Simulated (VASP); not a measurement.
Here is a VASP 6.6.1 calculation.

The input INCAR:

```
SYSTEM = MgSe
PREC = Accurate
ENCUT = 600
EDIFF = 1E-6
ISMEAR = 0
SIGMA = 0.1
LREAL = .False.
LASPH = .True.
NELM = 120
ALGO = Normal
ISIF = 2
LWAVE = .False.
LCHARG = .False.
GGA = PE
NBANDS = 16
GGA_COMPAT = .False.
```

The input KPOINTS:

```
regular mesh
0
Gamma
  6 6 4
  0 0 0
```

POSCAR

```
MgSe
1.0
    4.2453488200      0.0000000000      0.0000000000
   -2.1226744100      3.6765799260      0.0000000000
    0.0000000000      0.0000000000      6.8507870999
Mg Se
2 2
Direct
    0.3333333333      0.6666666667      0.4981003279
    0.6666666667      0.3333333333     -0.0018996721
    0.3333333333      0.6666666667      0.8768996721
    0.6666666667      0.3333333333      0.3768996721
```

Potentials or basis: VASP PAW PBE potentials, release 64 (Mg, Se).

Command:

```console
$ cat potpaw_PBE.64/Mg/POTCAR potpaw_PBE.64/Se/POTCAR > POTCAR
$ mpirun -np 1 vasp_std > vasp.out
```

Question: Estimate the pressure.

Answer: 0.3 GPa.

Question: Estimate the band gap on the k mesh.

Answer: 2.58 eV.

The PBE single point behind this (4 atoms in its input) took 39 s (wall time) on one MPI rank of Intel Xeon Platinum 8259CL (Skylake/Cascade Lake). The host was shared with other jobs.
